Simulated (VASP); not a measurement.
HfMo2As4: single point with PBE

Crystal: HfMo2As4.

```
Hf Mo As
1.0
     5.39351    0.00000    0.00000
     0.00000    5.39351    0.00000
     0.00000    0.00000    5.58914
Hf Mo As
1 2 4
Direct
  0.00000 0.00000 0.00000
  0.00000 0.50000 0.50000
  0.50000 0.00000 0.50000
  0.70164 0.70164 0.23561
  0.29836 0.29836 0.23561
  0.29836 0.70164 0.76439
  0.70164 0.29836 0.76439
```

The cell was generated, and may not be a known phase.

- Program: VASP 6.6.1
- Task: single point
- Functional: PBE
- Potentials or basis: VASP PAW PBE potentials, release 64 (Hf_pv, Mo_sv, As)
- Cutoff: 500 eV
- k mesh: 3 × 3 × 3
- Occupations: gaussian, width 0.2 eV
- Spin: no spin polarisation

The pressure is -0.2 GPa. The largest force is 0.082 eV/Å and the band gap on the k mesh is zero (bands 29 and 30 overlap by 0.44 eV).

Forces on the atoms (eV/Å):
```
Hf   0.000  0.000  0.000
Mo   0.000  0.000  0.000
Mo   0.000  0.000  0.000
As   0.056  0.056  0.024
As  -0.056 -0.056  0.024
As  -0.056  0.056 -0.024
As   0.056 -0.056 -0.024
```

Stress tensor (GPa, compression positive):
```
-0.27  0.00  0.00
 0.00 -0.27  0.00
 0.00  0.00 -0.20
```

Levels at points of the mesh, in eV from the Fermi level:
| k point | band 27 | band 28 | band 29 | band 30 | band 31 | band 32 |
| --- | --- | --- | --- | --- | --- | --- |
| (0.00, 0.00, 0.00) | -1.05 | -0.55 | -0.17 | 0.41 | 0.52 | 0.52 |

It took 37 s on 1 thread of Intel(R) Xeon(R) Processor (Emerald Rapids), with other jobs on the host, peak memory 0.25 GiB.

Caveat: the k points lie up to 0.39 Å⁻¹ apart; spin-orbit coupling is left out, which moves the levels of the heavy elements.
